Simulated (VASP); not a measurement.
Crystal: AlAs.

```
As Al
1.0
     0.00000    2.86765    2.86765
     2.86765    0.00000    2.86765
     2.86765    2.86765    0.00000
As Al
1 1
Direct
  0.75000 0.75000 0.75000
  0.00000 0.00000 0.00000
```

Base run:

* Program: VASP 6.6.1
* Functional: RPBE
* Dispersion: D4
* Potentials or basis: VASP PAW PBE potentials, release 64 (As, Al)
* Cutoff: 500 eV
* k mesh: 8 × 8 × 8
* Occupations: fermi-dirac, width 0.05 eV
* Spin: no spin polarisation

Its results: band gap on the k mesh 1.58 eV, indirect (least direct gap 1.89 eV); pressure -3.5 GPa.

Problem. The run is repeated on the same cell with these changes: functional from RPBE to PBE; dispersion from D4 to D3(BJ). What comes out?

Solution. Band gap on the k mesh 1.50 eV, indirect (least direct gap 1.75 eV); pressure -2.4 GPa.

Several settings changed at once, so the effect can't be laid on one alone.

Caveats: the PAW data sets were made with another functional, which shifts forces and pressure a little (some runs).

A k mesh can miss the band edges.

Wall time of the runs with 2 atoms in the input: PBE+D3(BJ) single point, 11 s on one MPI rank of Intel Xeon Platinum 8488C (Sapphire Rapids); RPBE+D4 single point, 39 s on one MPI rank of AMD EPYC 7R13. Each time covers all that its run computed. The hosts were shared, so the times are rough.
